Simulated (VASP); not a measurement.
# Sn3O (P6_322) in VASP: a series of runs

Sn3O is run at these levels: PBEsol; tasks: single point.

Program: VASP 6.6.1. These are calculated values, not measurements. Logs are shortened: lines on timing, memory, paths and dates and some standing lists are left out, and cuts for length are marked.

### Step 1. The cell of the first run

The structure is hexagonal, space group P6_322 (No. 182). Conventional cell: a = 5.966 Å, b = 5.966 Å, c = 5.599 Å, α = 90.00°, β = 90.00°, γ = 120.00°. Sn (site symmetry 2) has 2 O at 2.45 Å within 3.2 Å. O (site symmetry 32) has 6 Sn at 2.45 Å within 3.2 Å.

### Step 2. Single point, PBEsol

Contents of INCAR:

```
SYSTEM = Sn3O
PREC = Accurate
ENCUT = 520
EDIFF = 1E-6
ISMEAR = 0
SIGMA = 0.1
LREAL = .FALSE.
LASPH = .TRUE.
NELM = 80
ALGO = Normal
ISIF = 2
LWAVE = .FALSE.
LCHARG = .TRUE.
GGA = PS
LELF = .TRUE.
LVHAR = .TRUE.
NBANDS = 58
```

Contents of KPOINTS:

```
Automatic mesh
0
G
  6 6 4
  0 0 0
```

Contents of POSCAR:

```
Sn3O
1.0
    5.9664856908      0.0000000000      0.0000000000
   -2.9832428454      5.1671281795      0.0000000000
    0.0000000000      0.0000000000      5.5986888131
Sn O
6 2
Direct
    0.3274691334      0.0000000000      0.0000000000
    0.3274691334      0.3274691334      0.5000000000
    0.0000000000      0.3274691334      0.0000000000
    0.6725308666      0.0000000000      0.5000000000
    0.6725308666      0.6725308666      0.0000000000
    0.0000000000      0.6725308666      0.5000000000
    0.3333333333      0.6666666667      0.2500000000
    0.6666666667      0.3333333333      0.7500000000
```

Potentials or basis: VASP PAW PBE potentials, release 64 (Sn_d, O).

The run is started by

```bash
$ cat potpaw_PBE.64/Sn_d/POTCAR potpaw_PBE.64/O/POTCAR > POTCAR
$ mpirun -np 1 vasp_std > vasp.out
```

OUTCAR:

```text
SYSTEM = Sn3O
   PREC = Accurate
   ENCUT = 520
   EDIFF = 1E-6
   ISMEAR = 0
   LREAL = .FALSE.
   LASPH = .TRUE.
   NELM = 80
   ISIF = 2
   GGA = PS

 ion  position               nearest neighbor table
   1  0.327  0.000  0.000-   7 2.45   8 2.45   3 3.38   5 3.38   6 3.41   2 3.41   6 3.41   2 3.41
                             4 3.47   4 3.47   3 3.48   5 3.48   5 3.48   3 3.48
   2  0.327  0.327  0.500-   7 2.45   8 2.45   6 3.38   4 3.38   1 3.41   1 3.41   3 3.41   3 3.41
                             5 3.47   5 3.47   4 3.48   6 3.48   6 3.48   4 3.48
   3  0.000  0.327  0.000-   8 2.45   7 2.45   5 3.38   1 3.38   4 3.41   4 3.41   2 3.41   2 3.41
                             6 3.47   6 3.47   1 3.48   5 3.48   5 3.48   1 3.48
   4  0.673  0.000  0.500-   8 2.45   7 2.45   2 3.38   6 3.38   5 3.41   3 3.41   3 3.41   5 3.41
                             1 3.47   1 3.47   6 3.48   2 3.48   2 3.48   6 3.48
   5  0.673  0.673  0.000-   8 2.45   7 2.45   3 3.38   1 3.38   4 3.41   4 3.41   6 3.41   6 3.41
                             2 3.47   2 3.47   1 3.48   3 3.48   3 3.48   1 3.48
   6  0.000  0.673  0.500-   7 2.45   8 2.45   2 3.38   4 3.38   1 3.41   1 3.41   5 3.41   5 3.41
                             3 3.47   3 3.47   4 3.48   2 3.48   2 3.48   4 3.48
   7  0.333  0.667  0.250-   1 2.45   6 2.45   3 2.45   4 2.45   2 2.45   5 2.45
   8  0.667  0.333  0.750-   4 2.45   3 2.45   6 2.45   1 2.45   5 2.45   2 2.45

  LATTYP: Found a hexagonal cell.
 ALAT       =     5.9664856908
 C/A-ratio  =     0.9383561955

  Lattice vectors:

 A1 = (   5.9664856908,   0.0000000000,   0.0000000000)
 A2 = (  -2.9832428454,   5.1671281795,   0.0000000000)
 A3 = (   0.0000000000,   0.0000000000,   5.5986888131)

Analysis of symmetry for initial positions (statically):
=====================================================================
 Subroutine PRICEL returns:
 Original cell was already a primitive cell.

 Routine SETGRP: Setting up the symmetry group for a
 hexagonal supercell.

 Subroutine GETGRP returns: Found 12 space group operations
 (whereof  6 operations were pure point group operations)
 out of a pool of 24 trial point group operations.

The static configuration has the point symmetry D_3 .
 The point group associated with its full space group is D_6 .

Analysis of symmetry for dynamics (positions and initial velocities):
=====================================================================
 Subroutine PRICEL returns:
 Original cell was already a primitive cell.

 Routine SETGRP: Setting up the symmetry group for a
 hexagonal supercell.

 Subroutine GETGRP returns: Found 12 space group operations
 (whereof  6 operations were pure point group operations)
 out of a pool of 24 trial point group operations.

[... 119 lines left out ...]
   PSTRESS=    0.0 pullay stress
   NELECT =      96.0000    total number of electrons
   NUPDOWN=      -1.0000    fix difference up-down
   EMIN   =  10.00;   EMAX   =-10.00  energy-range for DOS
   EFERMI =   0.00;   METHOD = LEGACY
   ISMEAR =     0;   SIGMA  =   0.10  broadening in eV -4-tet -1-fermi 0-gaus
   EFERMI_NEDOS =   21; number of points for ismear=-14 and -15
   IALGO  =     38    algorithm
   IMIX   =      4    mixing-type and parameters
     AMIX     =   0.40;   BMIX     =  1.00
     AMIX_MAG =   1.60;   BMIX_MAG =  1.00
  volume/ion in A,a.u.               =      21.58       145.60
  Fermi-wavevector in a.u.,A,eV,Ry     =   1.346317  2.544169 24.661488  1.812568
  Thomas-Fermi vector in A             =   2.474158
   LORBIT       =      0    0 simple, 1 ext, 2 COOP (PROOUT), +10 PAW based schemes
   GGA     = PS    functional components
   LHFCALC =     F    Hartree Fock is set to
   AEXX    =    0.0000 exact exchange contribution
   IVDW    =     0    specifies the selected vdW correction
   LEPSILON=     F    determine dielectric tensor
   LRPA    =     F    only Hartree local field effects (RPA)
 non-spin polarized calculation
 Gauss-broadening in eV      SIGMA  =   0.10
  energy-cutoff  :      520.00
  volume of cell :      172.61
 maximum number of plane-waves:      4688
 NGX is ok and might be reduce to    48
   NGX = 23   NGY = 23   NGZ = 21

 number of electron      96.0000019 magnetization

 Free energy of the ion-electron system (eV)
  ---------------------------------------------------
  ext. energy  EPLUGINS =         0.00000000
  ---------------------------------------------------
  free energy    TOTEN  =       -38.26317741 eV

  energy without entropy =      -38.24933722  energy(sigma->0) =      -38.25625732

 E-fermi :   8.0952     XC(G=0): -10.7534

 val. band max:        8.0653285238   @ k =   0.1667   0.0000   0.5000
 cond. band min:       8.1095373162   @ k =   0.3333   0.3333   0.2500
 fundamental gap:      0.0442087923
 Fermi energy:         8.0952190284

 k-point     1 :       0.0000    0.0000    0.0000
  band No.  band energies     occupation
      1     -13.6792      2.00000
      2     -13.6169      2.00000
      3     -13.4794      2.00000
      4     -13.4794      2.00000
      5     -13.4643      2.00000
      6     -13.4626      2.00000
[... 1270 lines left out ...]
     57      12.3633      0.00000
     58      12.3633      0.00000

------------------------ aborting loop because EDIFF is reached ----------------------------------------

  FORCE on cell =-STRESS in cart. coord.  units (eV):
  Direction    XX          YY          ZZ          XY          YZ          ZX
  --------------------------------------------------------------------------------------
  -------------------------------------------------------------------------------------
  Total        0.0741725      0.0741725      0.1852579      0.0000000      0.0000000      0.0000000
  in kB        0.6884927      0.6884927      1.7196226      0.0000000      0.0000000      0.0000000
  external PRESSURE =       1.0322027 kB  Pullay stress =       0.0000000 kB

 VOLUME and BASIS-vectors are now :
 -----------------------------------------------------------------------------
  energy-cutoff  :      520.00
  volume of cell :      172.61
      direct lattice vectors                 reciprocal lattice vectors
     5.966485691  0.000000000  0.000000000     0.167602849  0.096765550  0.000000000
    -2.983242845  5.167128179  0.000000000     0.000000000  0.193531100  0.000000000
     0.000000000  0.000000000  5.598688813     0.000000000  0.000000000  0.178613249

 POSITION                                       TOTAL-FORCE (eV/Angst)
 -----------------------------------------------------------------------------------
      1.95384      0.00000      0.00000         0.000209     -0.000000     -0.000000
      0.97692      1.69207      2.79934         0.000104      0.000181      0.000000
     -0.97692      1.69207      0.00000        -0.000104      0.000181     -0.000000
      4.01265      0.00000      2.79934        -0.000209     -0.000000      0.000000
      2.00632      3.47505      0.00000        -0.000104     -0.000181     -0.000000
     -2.00632      3.47505      2.79934         0.000104     -0.000181     -0.000000
     -0.00000      3.44475      1.39967        -0.000000     -0.000000      0.000000
      2.98324      1.72238      4.19902        -0.000000     -0.000000      0.000000
 -----------------------------------------------------------------------------------
    total drift:                               -0.000001      0.000000     -0.000000

  FREE ENERGIE OF THE ION-ELECTRON SYSTEM (eV)
  ---------------------------------------------------
  free  energy   TOTEN  =       -38.2631774117 eV

  energy  without entropy=      -38.2493372219  energy(sigma->0) =      -38.25625732
```

stdout:

```text
POSCAR found type information on POSCAR SnO
 POSCAR found :  2 types and       8 ions
 scaLAPACK will be used
 -----------------------------------------------------------------------------
|                                                                             |
|                                                                             |
|     You enforced a specific xc type in the INCAR file but a different       |
|     I HOPE YOU KNOW WHAT YOU ARE DOING!                                     |
|                                                                             |
 -----------------------------------------------------------------------------

 LDA part: xc-table for (Slater+PW92), standard interpolation
 POSCAR, INCAR and KPOINTS ok, starting setup
 FFT: planning ... GRIDC
 FFT: planning ... GRID_SOFT
 FFT: planning ... GRID
 WAVECAR not read
 entering main loop
```

Wall time 7.5 min (1 thread of Intel Xeon 8259CL, shared host); peak memory 0.38 GiB.

Results:

| Item | Value |
| --- | --- |
| Free energy | -38.2632 eV |
| Pressure | 0.1 GPa |
| Band gap on the k mesh | zero (bands 48 and 49 overlap by 0.50 eV) |

Stress tensor (GPa, compression positive):
```
0.07 0.00 0.00
0.00 0.07 0.00
0.00 0.00 0.17
```

Caveat: semilocal functionals underestimate gaps, so a narrow gap can read as zero; the PAW data sets were made with another functional, which shifts forces and pressure a little; spin-orbit coupling is left out, which moves the levels of the heavy elements.

### Step 3. Single point, PBEsol

Contents of INCAR:

```
SYSTEM = Sn3O
PREC = Accurate
ENCUT = 520
EDIFF = 1E-7
ISMEAR = 0
SIGMA = 0.1
LREAL = .FALSE.
LASPH = .TRUE.
NELM = 60
ALGO = Normal
ISIF = 2
LWAVE = .FALSE.
LCHARG = .FALSE.
GGA = PS
NBANDS = 58
```

Contents of KPOINTS:

```
Automatic mesh
0
G
  6 6 6
  0 0 0
```

Contents of POSCAR:

```
Sn3O
1.0
    5.7740190756      0.0000000000      0.0000000000
   -2.8870095378      5.0004472014      0.0000000000
    0.0000000000      0.0000000000      5.9838775716
Sn O
6 2
Direct
    0.3291157014      0.0000000000      0.0000000000
    0.3291157014      0.3291157014      0.5000000000
    0.0000000000      0.3291157014      0.0000000000
    0.6708842986      0.0000000000      0.5000000000
    0.6708842986      0.6708842986      0.0000000000
    0.0000000000      0.6708842986      0.5000000000
    0.3333333333      0.6666666667      0.2500000000
    0.6666666667      0.3333333333      0.7500000000
```

Potentials or basis: VASP PAW PBE potentials, release 64 (Sn_d, O).

The run is started by

```bash
$ cat potpaw_PBE.64/Sn_d/POTCAR potpaw_PBE.64/O/POTCAR > POTCAR
$ mpirun -np 1 vasp_std > vasp.out
```

Wall time 14 min (1 thread of Intel Xeon 8259CL, shared host); peak memory 0.43 GiB.

Results (log left out):

```yaml
Free_energy: -38.2062 eV
Pressure: 0.0 GPa
Largest_force: 0.009 eV/Å
Band_gap_on_the_k_mesh: zero (bands 48 and 49 overlap by 1.34 eV)
```

Forces on the atoms (eV/Å):
```
Sn  -0.009  0.000  0.000
Sn  -0.004 -0.008  0.000
Sn   0.004 -0.008  0.000
Sn   0.009  0.000  0.000
Sn   0.004  0.008  0.000
Sn  -0.004  0.008  0.000
O    0.000  0.000  0.000
O    0.000  0.000  0.000
```

Levels at points of the mesh, in eV from the Fermi level:
| k point | band 44 | band 45 | band 46 | band 47 | band 48 | band 49 | band 50 | band 51 | band 52 | band 53 |
| --- | --- | --- | --- | --- | --- | --- | --- | --- | --- | --- |
| (0.00, 0.00, 0.00) | -2.37 | -2.27 | -2.27 | -0.98 | -0.98 | -0.54 | -0.54 | -0.03 | 1.56 | 2.19 |
| (0.50, 0.00, 0.00) | -2.32 | -1.92 | -1.61 | -1.13 | -0.07 | 0.14 | 0.99 | 1.16 | 2.80 | 2.90 |
| (0.00, 0.00, 0.50) | -2.90 | -1.01 | -1.01 | -0.80 | -0.80 | -0.62 | -0.62 | 0.44 | 0.44 | 2.89 |
| (0.50, 0.00, 0.50) | -2.77 | -1.91 | -1.91 | 0.59 | 0.59 | 1.50 | 1.50 | 1.77 | 1.77 | 2.45 |

Caveat: the PAW data sets were made with another functional, which shifts forces and pressure a little; spin-orbit coupling is left out, which moves the levels of the heavy elements.
